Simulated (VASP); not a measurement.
Runs of VASP 6.6.1 on AsSe2. The structure is that of space group P-4m2 (No. 115), or close to it. The cells are those of the table. The cell was built from a structure type or drawn by symmetry, and may not be a known phase.

| task | cell | k mesh | cutoff (eV) | gap on the mesh (eV) | pressure (GPa) | relaxed volume (Å³/atom) | largest force (eV/Å) |
| --- | --- | --- | --- | --- | --- | --- | --- |
| relaxation of cell and atoms | relaxed from a = 3.837, b = 3.837, c = 5.406 Å, 3 atoms | 12 × 12 × 10 | 600 | none | 0.0 | 26.45 | - |
| single point | a = 3.816, b = 3.816, c = 5.429 Å, angles 90.0, 90.0, 90.1°, 3 atoms | 6 × 6 × 4 | 520 | none | 0.0 | - | - |
| single point | a = 3.821, b = 3.821, c = 5.422 Å, 3 atoms | 12 × 12 × 10 | 520 | none | 0.1 | - | 0.01 |
| relaxation of cell and atoms | relaxed from a = 3.816, b = 3.816, c = 5.429 Å, 3 atoms | 12 × 12 × 8 | 600 | none | 0.0 | (a) | 0.01 |
| single point | a = 3.837, b = 3.837, c = 5.406 Å, 3 atoms | 12 × 12 × 8 | 520 | none | 0.1 | - | 0.02 |

Alike in all rows: level PBE; potentials or basis VASP PAW PBE potentials, release 64 (As, Se); no spin polarisation; smearing gaussian 0.1 eV.

Fill in the values left out.

(a) 26.51.

A k mesh can miss the band edges, and the runs leave out spin-orbit coupling on As, Se.

A gap of «none» marks levels without a gap at the run's occupations.

Wall time of the runs with 3 atoms in the input: PBE single point (3 runs), 16 to 62 s each; PBE cell relaxation (2 runs), 2.1 to 2.3 min each. They ran on one MPI rank of Intel Xeon 6975P-C (Granite Rapids). Launch command: `mpirun -np 1 vasp_std > vasp.out`. The times give a sense of scale, and aren't a controlled comparison. The hosts were shared with other jobs.
